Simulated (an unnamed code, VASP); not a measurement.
## One calculation of SnP5, two programs

Contents of INCAR:

```
SYSTEM = SnP5
  PREC = Accurate
  ENCUT = 500
  EDIFF = 1E-7
  ISMEAR = 0
  SIGMA = 0.1
  LREAL = .False.
  LASPH = .True.
  NELM = 120
  ALGO = Normal
  ISIF = 3
  LWAVE = .False.
  LCHARG = .False.
  GGA = PE
  IBRION = 2
  NSW = 100
  EDIFFG = -0.01
  GGA_COMPAT = .False.
  NELMIN = 4
```

The input KPOINTS:

```
Automatic mesh
0
Gamma
  12 12 6
  0 0 0
```

File POSCAR:

```
SnP5
1.0
    4.8423725982      0.0000000000      0.0000000000
   -2.4211862991      4.1936176846      0.0000000000
    0.0000000000      0.0000000000      8.0412683731
Sn P
1 5
Direct
    0.0000000000      0.0000000000      0.5000000000
    0.5000000000      0.0000000000      0.0000000000
    0.0000000000      0.5000000000      0.0000000000
    0.5000000000      0.5000000000      0.0000000000
    0.0000000000      0.0000000000      0.1439073362
    0.0000000000      0.0000000000      0.8560926638
```

Input for the unnamed code:

```yaml
crystal:
  lattice:
    - [4.8423725982, 0.0, 0.0]
    - [-2.4211862991, 4.1936176846, 0.0]
    - [0.0, 0.0, 8.0412683731]
  atoms:
    - { symbol: Sn, position: [0.0, 0.0, 0.5] }
    - { symbol: P, position: [0.5, 0.0, 0.0] }
    - { symbol: P, position: [0.0, 0.5, 0.0] }
    - { symbol: P, position: [0.5, 0.5, 0.0] }
    - { symbol: P, position: [0.0, 0.0, 0.1439073362] }
    - { symbol: P, position: [0.0, 0.0, 0.8560926638] }
basis:
  ecutwfc: 420
kpoints:
  mp_grid: { grid: [12, 12, 6] }
hamiltonian:
  xc: pbe
scf:
  occupations: { method: gaussian, width: 0.1 }
output:
  forces: true
  stress: true
  eigenvalues: true
relax:
  adjacent_minimum: "off"
  f_tol: 0.01
  max_steps: 80
  cell: { stress_tol: 0.05 }
```

Alike in both runs: task relaxation of cell and atoms; functional PBE; k mesh 12 × 12 × 6; occupations gaussian, width 0.1 eV; no spin polarisation.

|  | VASP | unnamed code |
| --- | --- | --- |
| version | VASP 6.6.1 | unnamed code |
| potentials or method | VASP PAW PBE potentials, release 64 (Sn_d, P) | scalar-relativistic, plane waves, PAW |
| plane-wave cutoff (eV) | 500 | 420 |
| valence electrons in the cell | 39 | 39 |

```tsv
	VASP	unnamed code	unnamed code less VASP
gap on the k mesh at the Fermi level, each at its own relaxed structure (eV)	none	none	-
relaxed volume (Å³/atom)	27.01	27.08	+0.071
relaxed length of the cell vector where the two differ most in proportion (Å)	4.881	4.887	+0.0061
```

A gap of «none» marks a metal or a gap that the smearing closes.

Cost of the runs:

- unnamed code: 163 s of wall time on 1 thread of an Intel Xeon at 2.5 GHz (Skylake/Cascade Lake), started by `dft run input.yaml --threads 1 --pin off --max-ram 2560MiB --backend cpu --events-out ev --progress --plain --runs-dir out`.

Each time is that of a single run on a host shared with other jobs, which can slow it. The unnamed code's time covers its whole relaxation, of 5 steps. The unnamed code was a development build.
